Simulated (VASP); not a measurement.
Wanted: the native input for a VASP 6.6.1 run.

* Task: single point
* Functional: PBE
* Potentials or basis: VASP PAW PBE potentials, release 64 (Rb_sv, Al, C)
* Cutoff: 520 eV
* k mesh: 3 × 3 × 4
* Occupations: gaussian, width 0.1 eV
* Spin: collinear spin
* Starting moments: [0.0, 0.0, 0.0, -0.26, 1.99, 1.99] μB
* Dipole correction: no
* Further INCAR settings: ALGO = Normal; EDIFF = 1e-07; NBANDS = 32

The structure of Rb3AlC2 lies in POSCAR:

```
Rb3AlC2
1.0
    8.1264047844      0.0000000000      0.0000000000
   -4.0632023922      7.0376729847      0.0000000000
    0.0000000000      0.0000000000      4.0070428019
Rb Al C
3 1 2
Direct
    0.5000000000      0.0000000000      0.5000000000
    0.5000000000      0.5000000000      0.5000000000
    0.0000000000      0.5000000000      0.5000000000
    0.0000000000      0.0000000000      0.0000000000
    0.3333333333      0.6666666667      0.0000000000
    0.6666666667      0.3333333333      0.0000000000
```

These files were run (other wordings do the same):

INCAR

```
SYSTEM = Rb3AlC2
PREC = Accurate
ENCUT = 520
EDIFF = 1E-7
ISMEAR = 0
SIGMA = 0.1
LREAL = .FALSE.
LASPH = .TRUE.
NELM = 150
ALGO = Normal
ISIF = 2
LWAVE = .FALSE.
LCHARG = .FALSE.
ISPIN = 2
MAGMOM = 0 0 0 -0.26 1.99 1.99
LORBIT = 11
GGA = PE
NBANDS = 32
```

KPOINTS

```
regular mesh
0
G
  3 3 4
  0 0 0
```

Potentials or basis: VASP PAW PBE potentials, release 64 (Rb_sv, Al, C).

Launch:

```bash
$ cat potpaw_PBE.64/Rb_sv/POTCAR potpaw_PBE.64/Al/POTCAR potpaw_PBE.64/C/POTCAR > POTCAR
$ mpirun -np 1 vasp_std > vasp.out
```

Results of the run:

* Pressure: 0.0 GPa
* Net moment: 4.50 μB per cell
* Site moments: Rb +0.05; Al -0.09; C +1.13 μB
* Valence electrons inside the program's atomic spheres: Rb 7.32; Al 0.73; C 2.12

Caveat: the k points lie up to 0.39 Å⁻¹ apart.

Run time: 120 s on 1 thread of Intel Xeon 8481C (shared host), peak memory 0.46 GiB.
